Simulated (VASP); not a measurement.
# Re (R-3m) in VASP: notebook

Runs on Re. Level: PBEsol. Tasks: single point.

All numbers are computed with VASP 6.6.1; they aren't measurements. Logs are shortened: lines on timing, memory, paths and dates and some standing lists are left out, and cuts for length are marked.

## (1) The cell of the first run

The structure is trigonal, space group R-3m (No. 166). The conventional cell has a = 2.712 Å, b = 2.712 Å, c = 20.096 Å, α = 90.00°, β = 90.00°, γ = 120.00°. Within 3.6 Å of Re (site symmetry -3m) lie 12 Re at 2.71 to 2.73 Å. Re (site symmetry 3m) has 12 Re at 2.71 to 2.73 Å within 3.6 Å.

## (2) Single point, PBEsol (equal xx and yy strain of -2 %)

File INCAR:

```
SYSTEM = Re
PREC     = Accurate       ! precision mode
ENCUT    = 520            ! plane-wave cutoff, eV
EDIFF    = 1E-6           ! SCF threshold, eV
ISMEAR   = -1             ! smearing method
SIGMA    = 0.05           ! smearing width, eV
LREAL    = .False.        ! projectors in reciprocal space
LASPH    = .True.         ! aspherical terms in the spheres
NELM     = 100            ! most SCF steps
ALGO     = Normal         ! electronic algorithm
ISIF     = 2              ! what is computed and relaxed
LWAVE    = .False.        ! write WAVECAR
LCHARG   = .True.         ! write CHGCAR
GGA      = PS             ! functional
LELF     = .True.         ! ELF
LVHAR    = .True.       
NBANDS   = 18             ! bands
```

File KPOINTS:

```
regular mesh
0
Gamma
  15 15 15
  0 0 0
```

File POSCAR:

```
Re
1.0
    1.3562446894      0.7830282365      6.6986080885
   -1.3562446894      0.7830282365      6.6986080885
    0.0000000000     -1.5660564730      6.6986080885
Re
3
Direct
    0.0000000000      0.0000000000      0.0000000000
    0.2221738800      0.2221738800      0.2221738800
    0.7778261200      0.7778261200      0.7778261200
```

Potentials or basis: VASP PAW PBE potentials, release 64 (Re).

The run is started by

```
$ cat potpaw_PBE.64/Re/POTCAR > POTCAR
$ mpirun -np 1 vasp_std > vasp.out
```

OUTCAR:

```text
SYSTEM = Re
   PREC = Accurate
   ENCUT = 520
   EDIFF = 1E-6
   ISMEAR = -1
   LREAL = .False.
   LASPH = .True.
   NELM = 100
   ISIF = 2
   GGA = PS

 ion  position               nearest neighbor table
   1  0.000  0.000  0.000-   3 2.73   2 2.73   3 2.73   3 2.73   2 2.73   2 2.73
   2  0.222  0.222  0.222-   3 2.73   3 2.73   3 2.73   1 2.73   1 2.73   1 2.73
   3  0.778  0.778  0.778-   2 2.73   2 2.73   2 2.73   1 2.73   1 2.73   1 2.73

  LATTYP: Found a trigonal (rhomboedric) cell.
 ALAT       =     6.8792356552
 COS(alpha) =     0.9222633675

  Lattice vectors:

 A1 = (   1.3562446894,   0.7830282365,   6.6986080885)
 A2 = (  -1.3562446894,   0.7830282365,   6.6986080885)
 A3 = (   0.0000000000,  -1.5660564730,   6.6986080885)

Analysis of symmetry for initial positions (statically):
=====================================================================
 Subroutine PRICEL returns:
 Original cell was already a primitive cell.

 Routine SETGRP: Setting up the symmetry group for a
 trigonal (rhombohedral) supercell.

 Subroutine GETGRP returns: Found 12 space group operations
 (whereof 12 operations were pure point group operations)
 out of a pool of 12 trial point group operations.

The static configuration has the point symmetry D_3d.

Analysis of symmetry for dynamics (positions and initial velocities):
=====================================================================
 Subroutine PRICEL returns:
 Original cell was already a primitive cell.

 Routine SETGRP: Setting up the symmetry group for a
 trigonal (rhombohedral) supercell.

 Subroutine GETGRP returns: Found 12 space group operations
 (whereof 12 operations were pure point group operations)
 out of a pool of 12 trial point group operations.

The dynamic configuration has the point symmetry D_3d.

 Subroutine INISYM returns: Found 12 space group operations
 (whereof 12 operations are pure point group operations),
 and found     1 'primitive' translations

----------------------------------------------------------------------------------------

                                     Primitive cell

  volume of cell :      42.6826

  direct lattice vectors                    reciprocal lattice vectors
     1.356244689  0.783028236  6.698608089     0.368665038  0.212848859  0.049761582
    -1.356244689  0.783028236  6.698608089    -0.368665038  0.212848859  0.049761582
     0.000000000 -1.566056473  6.698608089     0.000000000 -0.425697718  0.049761582

  length of vectors
     6.879235655  6.879235655  6.879235655     0.428596269  0.428596269  0.428596269

  position of ions in fractional coordinates (direct lattice)
     0.000000000  0.000000000  0.000000000
     0.222173880  0.222173880  0.222173880
     0.777826120  0.777826120  0.777826120

  ion indices of the primitive-cell ions
   primitive index   ion index
                 1           1
                 2           2
                 3           3

----------------------------------------------------------------------------------------

 KPOINTS: regular mesh

Automatic generation of k-mesh.
 Grid dimensions read from file:
 generate k-points for:   15   15   15

 Generating k-lattice:

  Cartesian coordinates                     Fractional coordinates (reciprocal lattice)
     0.024577669  0.014189924  0.003317439     0.066666667  0.000000000  0.000000000
    -0.024577669  0.014189924  0.003317439     0.000000000  0.066666667  0.000000000
     0.000000000 -0.028379848  0.003317439     0.000000000  0.000000000  0.066666667

  Length of vectors
     0.028573085  0.028573085  0.028573085

  Shift w.r.t. Gamma in fractional coordinates (k-lattice)
     0.000000000  0.000000000  0.000000000

 Subroutine IBZKPT returns following result:
 ===========================================

 Found    344 irreducible k-points:

 Following reciprocal coordinates:
            Coordinates               Weight
  0.000000  0.000000  0.000000      1.000000
  0.066667  0.000000  0.000000      6.000000
  0.133333 -0.000000  0.000000      6.000000
  0.200000 -0.000000  0.000000      6.000000
  0.266667 -0.000000  0.000000      6.000000
  0.333333 -0.000000  0.000000      6.000000
[... 16 lines left out ...]
  0.133333  0.133333  0.000000      6.000000
  0.200000  0.133333  0.000000     12.000000
 [... further k-points ...]
   k-points           NKPTS =    344   k-points in BZ     NKDIM =    344   number of bands    NBANDS=     18
   number of dos      NEDOS =    301   number of ions     NIONS =      3
   total plane-waves  NPLWV = 157464
   dimension x,y,z NGX =    54 NGY =   54 NGZ =   54
   dimension x,y,z NGXF=   108 NGYF=  108 NGZF=  108
   ions per type =               3
   NGX,Y,Z   is equivalent  to a cutoff of  13.05, 13.05, 13.05 a.u.
   NGXF,Y,Z  is equivalent  to a cutoff of  26.10, 26.10, 26.10 a.u.
 SYSTEM =  Re
   PREC   = accura    normal or accurate (medium, high low for compatibility)
   ISTART =      0    job   : 0-new  1-cont  2-samecut
   ICHARG =      2    charge: 1-file 2-atom 10-const
   ISPIN  =      1    spin polarized calculation?
   LNONCOLLINEAR =      F non collinear calculations
   LSORBIT =      F    spin-orbit coupling
   LASPH  =      T    aspherical Exc in radial PAW
   ENCUT  =  520.0 eV  38.22 Ry    6.18 a.u.  12.79 12.79 12.79*2*pi/ulx,y,z
   NELM   =    100;   NELMIN=  2; NELMDL= -5     # of ELM steps
   EDIFF  = 0.1E-05   stopping-criterion for ELM
   LREAL  =      F    real-space projection
   EDIFFG = 0.1E-04   stopping-criterion for IOM
   NSW    =      0    number of steps for IOM
   IBRION =     -1    ionic relax: 0-MD 1-quasi-New 2-CG
   NFREE  =      0    steps in history (QN), initial steepest desc. (CG)
   ISIF   =      2    stress and relaxation
   ISYM   =      2    0-nonsym 1-usesym 2-fastsym
   POTIM  = 0.5000    time-step for ionic-motion
   TEBEG  =    0.0;   TEEND  =   0.0 temperature during run
   PSTRESS=    0.0 pullay stress
   NELECT =      21.0000    total number of electrons
   NUPDOWN=      -1.0000    fix difference up-down
   EMIN   =  10.00;   EMAX   =-10.00  energy-range for DOS
   EFERMI =   0.00;   METHOD = LEGACY
   ISMEAR =    -1;   SIGMA  =   0.05  broadening in eV -4-tet -1-fermi 0-gaus
   EFERMI_NEDOS =   21; number of points for ismear=-14 and -15
   IALGO  =     38    algorithm
   IMIX   =      4    mixing-type and parameters
     AMIX     =   0.40;   BMIX     =  1.00
     AMIX_MAG =   1.60;   BMIX_MAG =  1.00
  volume/ion in A,a.u.               =      14.23        96.01
  Fermi-wavevector in a.u.,A,eV,Ry     =   1.292402  2.442285 22.725838  1.670302
  Thomas-Fermi vector in A             =   2.424112
   LORBIT       =      0    0 simple, 1 ext, 2 COOP (PROOUT), +10 PAW based schemes
   GGA     = PS    functional components
   LHFCALC =     F    Hartree Fock is set to
   AEXX    =    0.0000 exact exchange contribution
   IVDW    =     0    specifies the selected vdW correction
   LEPSILON=     F    determine dielectric tensor
   LRPA    =     F    only Hartree local field effects (RPA)
 non-spin polarized calculation
  energy-cutoff  :      520.00
  volume of cell :       42.68
 maximum number of plane-waves:      1167
 NGX is ok and might be reduce to    54

 number of electron      21.0000001 magnetization

 Free energy of the ion-electron system (eV)
  ---------------------------------------------------
  ext. energy  EPLUGINS =         0.00000000
  ---------------------------------------------------
  free energy    TOTEN  =       -40.03054778 eV

  energy without entropy =      -40.00989341  energy(sigma->0) =      -40.02022059

 E-fermi :   8.2445     XC(G=0): -14.0041

 val. band max:        8.2432582598   @ k =   0.2667   0.2667   0.0667
 cond. band min:       8.2468862155   @ k =   0.2667   0.0667   0.0000
 fundamental gap:      0.0036279558
 Fermi energy:         8.2444528311

 k-point     1 :       0.0000    0.0000    0.0000
  band No.  band energies     occupation
      1      -1.9925      2.00000
      2       1.0464      2.00000
      3       1.1032      2.00000
      4       6.2270      2.00000
      5       6.2413      2.00000
      6       6.2508      2.00000
[... 10 lines left out ...]
     17      11.5315      0.00000
     18      11.5315      0.00000

 k-point     2 :       0.0667    0.0000    0.0000
  band No.  band energies     occupation
      1      -1.7970      2.00000
      2       1.2237      2.00000
      3       1.3149      2.00000
      4       5.7042      2.00000
      5       5.8774      2.00000
      6       6.1689      2.00000
[... 10 lines left out ...]
     17      11.5295      0.00000
     18      11.7729      0.00000

 k-point     3 :       0.1333   -0.0000    0.0000
  band No.  band energies     occupation
      1      -1.2377      2.00000
      2       1.7051      2.00000
      3       1.8949      2.00000
      4       4.9038      2.00000
      5       5.2256      2.00000
      6       5.7583      2.00000
[... 10 lines left out ...]
     17      11.6076      0.00000
     18      12.5117      0.00000

 k-point     4 :       0.2000   -0.0000    0.0000
  band No.  band energies     occupation
      1      -0.4038      2.00000
      2       2.2370      2.00000
      3       2.6478      2.00000
      4       4.1699      2.00000
      5       4.5764      2.00000
      6       5.2898      2.00000
[... 10 lines left out ...]
     17      11.9912      0.00000
     18      13.4279      0.00000

 k-point     5 :       0.2667   -0.0000    0.0000
  band No.  band energies     occupation
      1       0.5241      2.00000
      2       2.3356      2.00000
      3       3.0138      2.00000
      4       3.6947      2.00000
      5       4.0801      2.00000
      6       5.2255      2.00000
[... 10 lines left out ...]
     17      12.3227      0.00000
     18      14.2387      0.00000

 k-point     6 :       0.3333   -0.0000    0.0000
  band No.  band energies     occupation
      1       1.2295      2.00000
      2       2.0736      2.00000
      3       2.7607      2.00000
      4       3.3811      2.00000
      5       3.6826      2.00000
      6       5.6191      2.00000
[... 10 lines left out ...]
     17      12.5921      0.00000
     18      14.8677      0.00000

 k-point     7 :       0.4000    0.0000    0.0000
  band No.  band energies     occupation
      1       1.3869      2.00000
      2       1.9565      2.00000
      3       2.4241      2.00000
      4       3.1718      2.00000
      5       3.3678      2.00000
      6       6.0443      2.00000
[... 10 lines left out ...]
     17      12.8763      0.00000
     18      15.3831      0.00000

 k-point     8 :       0.4667    0.0000    0.0000
  band No.  band energies     occupation
      1       1.2910      2.00000
      2       1.9810      2.00000
      3       2.1931      2.00000
      4       3.1015      2.00000
      5       3.1688      2.00000
      6       5.8999      2.00000
[... 10 lines left out ...]
     17      13.7958      0.00000
     18      15.2765      0.00000
[... 229 lines left out ...]
     17      13.0047      0.00000
     18      14.4619      0.00000

 k-point    20 :      -0.2000    0.0667   -0.0000
  band No.  band energies     occupation
      1       0.1844      2.00000
      2       2.5992      2.00000
      3       3.0324      2.00000
      4       3.8795      2.00000
      5       4.1900      2.00000
      6       5.0405      2.00000
[... 10 lines left out ...]
     17      12.7443      0.00000
     18      13.7398      0.00000

 k-point    21 :      -0.1333    0.0667   -0.0000
  band No.  band energies     occupation
      1      -0.7262      2.00000
      2       2.2121      2.00000
      3       2.3528      2.00000
      4       4.4707      2.00000
      5       4.6946      2.00000
      6       5.4398      2.00000
[... 10 lines left out ...]
     17      12.3876      0.00000
     18      12.8749      0.00000

 k-point    22 :      -0.0667    0.0667    0.0000
  band No.  band energies     occupation
      1      -1.4259      2.00000
      2       1.6212      2.00000
      3       1.6678      2.00000
      4       5.1996      2.00000
      5       5.3324      2.00000
      6       5.9078      2.00000
[... 10 lines left out ...]
     17      11.9370      0.00000
     18      12.0844      0.00000

 k-point    23 :       0.1333    0.1333    0.0000
  band No.  band energies     occupation
      1      -1.2059      2.00000
      2       1.6320      2.00000
      3       1.8963      2.00000
      4       4.9855      2.00000
      5       5.2366      2.00000
      6       5.6896      2.00000
[... 10 lines left out ...]
     17      11.9114      0.00000
     18      12.4122      0.00000

 k-point    24 :       0.2000    0.1333    0.0000
  band No.  band energies     occupation
      1      -0.6682      2.00000
      2       2.0220      2.00000
      3       2.3791      2.00000
      4       4.5713      2.00000
      5       4.7629      2.00000
      6       5.3581      2.00000
[... 10 lines left out ...]
     17      12.1898      0.00000
     18      13.2119      0.00000

 [... further k-points ...]
[... 5 lines left out ...]
  --------------------------------------------------------------------------------------
  -------------------------------------------------------------------------------------
  Total        3.6073689      3.6073689      0.7229632      0.0000000      0.0000000      0.0000000
  in kB      135.4097207    135.4097207     27.1378535      0.0000000      0.0000000      0.0000000
  external PRESSURE =      99.3190983 kB  Pullay stress =       0.0000000 kB

 VOLUME and BASIS-vectors are now :
 -----------------------------------------------------------------------------
  energy-cutoff  :      520.00
  volume of cell :       42.68
      direct lattice vectors                 reciprocal lattice vectors
     1.356244689  0.783028236  6.698608089     0.368665038  0.212848859  0.049761582
    -1.356244689  0.783028236  6.698608089    -0.368665038  0.212848859  0.049761582
     0.000000000 -1.566056473  6.698608089     0.000000000 -0.425697718  0.049761582

 POSITION                                       TOTAL-FORCE (eV/Angst)
 -----------------------------------------------------------------------------------
      0.00000      0.00000      0.00000         0.000000      0.000000      0.000000
      0.00000      0.00000      4.46477         0.000000      0.000000     -0.096798
      0.00000      0.00000     15.63106         0.000000     -0.000000      0.096798
 -----------------------------------------------------------------------------------
    total drift:                                0.000000      0.000000     -0.000000

  FREE ENERGIE OF THE ION-ELECTRON SYSTEM (eV)
  ---------------------------------------------------
  free  energy   TOTEN  =       -40.0305477810 eV

  energy  without entropy=      -40.0098934084  energy(sigma->0) =      -40.02022059
```

Run time: 16 min. Hardware: 1 thread of Intel Xeon 6975P-C (Granite Rapids), shared host; peak memory 0.55 GiB.

What came out:

* Free energy: -40.0305 eV
* Pressure: 9.9 GPa
* Largest force: 0.097 eV/Å
* Band gap on the k mesh: zero (an odd number of electrons rules out a gap without spin polarisation)

Forces on the atoms (eV/Å):
```
Re   0.000  0.000  0.000
Re   0.000  0.000 -0.097
Re   0.000  0.000  0.097
```

Caveat: the cell differs from its parent crystal (equal xx and yy strain of -2 %); the stress differs along the axes, from 3 to 14 GPa; the PAW data sets were made with another functional, which shifts forces and pressure a little; spin-orbit coupling is left out, which moves the levels of the heavy elements.

## (3) Single point, PBEsol (equal xx and yy strain of +1 %)

File INCAR:

```
SYSTEM = Re
PREC = Accurate
ENCUT = 520
EDIFF = 1E-6
ISMEAR = -1
SIGMA = 0.05
LREAL = .FALSE.
LASPH = .TRUE.
NELM = 60
ALGO = Normal
ISIF = 2
LWAVE = .FALSE.
LCHARG = .TRUE.
GGA = PS
LELF = .TRUE.
LVHAR = .TRUE.
NBANDS = 18
```

File KPOINTS:

```
regular mesh
0
G
  15 15 15
  0 0 0
```

File POSCAR:

```
Re
1.0
    1.3977623839      0.8069984886      6.6986080885
   -1.3977623839      0.8069984886      6.6986080885
    0.0000000000     -1.6139969773      6.6986080885
Re
3
Direct
    0.0000000000      0.0000000000      0.0000000000
    0.2221738800      0.2221738800      0.2221738800
    0.7778261200      0.7778261200      0.7778261200
```

Potentials or basis: VASP PAW PBE potentials, release 64 (Re).

The run is started by

```
$ cat potpaw_PBE.64/Re/POTCAR > POTCAR
$ mpirun -np 1 vasp_std > vasp.out
```

Run time: 15 min. Hardware: 1 thread of Intel Xeon 6975P-C (Granite Rapids), shared host; peak memory 0.55 GiB.

Results (log left out):

```yaml
Free_energy: -40.0090 eV
Pressure: -13.6 GPa
Largest_force: 0.007 eV/Å
Band_gap_on_the_k_mesh: zero (an odd number of electrons rules out a gap without spin polarisation)
```

Forces in eV/Å, atoms in the order of the input:
```
Re   0.000  0.000  0.000
Re   0.000  0.000  0.007
Re   0.000  0.000 -0.007
```

Stress tensor (GPa, compression positive):
```
-14.64   0.00   0.00
  0.00 -14.64   0.00
  0.00   0.00 -11.66
```

Levels at points of the mesh, in eV from the Fermi level:
```
           k point  band 6  band 7  band 8  band 9  band 10  band 11  band 12  band 13  band 14  band 15
(0.00, 0.00, 0.00)   -1.74   -1.68   -1.50   -1.50    -1.44    -1.13    -1.13     0.49     0.49     2.50
```

Caveat: the cell differs from its parent crystal (equal xx and yy strain of +1 %); the cell stands under tension; the PAW data sets were made with another functional, which shifts forces and pressure a little; spin-orbit coupling is left out, which moves the levels of the heavy elements.

[end of part 1 of 2]
